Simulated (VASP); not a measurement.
**ZnS: elastic constants with LDA**

The system is ZnS.

```
Zn S
1.0
     0.00000    2.70200    2.70200
     2.70200    0.00000    2.70200
     2.70200    2.70200    0.00000
Zn S
1 1
Direct
  0.75000 0.75000 0.75000
  0.00000 0.00000 0.00000
```

```yaml
Program: VASP 6.6.1
Task: elastic constants
Functional: LDA
Potentials_or_basis: VASP PAW LDA potentials, release 64 (Zn, S)
Cutoff: 600 eV
k_mesh: 7 × 7 × 7
Occupations: fermi-dirac, width 0.05 eV
Spin: no spin polarisation
Dipole_correction: no
Ions_in_elastic_constants: relaxed
Further_INCAR_settings: ALGO = Normal; EDIFF = 1e-08; IBRION = 6; POTIM = 0.015; NSW = 1; ISIF = 3
```

The elastic constants C11, C12, C44 are 98, 51, 50 GPa and the voigt bulk modulus is 66 GPa. The highest phonon frequency at Γ, LO-TO splitting left out is 263 cm⁻¹.

Phonon frequencies in cm⁻¹ (negative: imaginary):
| q point | frequencies |
| --- | --- |
| (0.000, 0.000, 0.000) | 0 0 0 263 263 263 |

Elastic tensor in Voigt notation (GPa, in the Cartesian axes of the cell as first typed):
```
98 51 51  0  0  0
51 98 51  0  0  0
51 51 98  0  0  0
 0  0  0 50  0  0
 0  0  0  0 50  0
 0  0  0  0  0 50
```

Clamped-ion elastic tensor (GPa):
```
98 51 51  0  0  0
51 98 51  0  0  0
51 51 98  0  0  0
 0  0  0 65  0  0
 0  0  0  0 65  0
 0  0  0  0  0 65
```

Wall time 13 min on 1 thread of AMD EPYC 7R13, on a shared host, peak memory 0.22 GiB.

Note on the elastic constants: the cell is under a tension of 4.3 GPa (a pressure of −4.3 GPa), the mean of the first three numbers on OUTCAR's first "in kB" line. By the convention of its IBRION = 6 tables, VASP leaves the pressure out of the nine constants of the upper-left block (C11, C12, …, C33). The slopes of stress against strain, which give the moduli and decide stability, include it. So 4.3 GPa was taken from those nine, and the others, such as C44, are unchanged. That makes C11 98 GPa in place of 102, and the Voigt bulk modulus 66 GPa in place of 71.

Caveat: the cell is under stress, which shifts elastic constants.
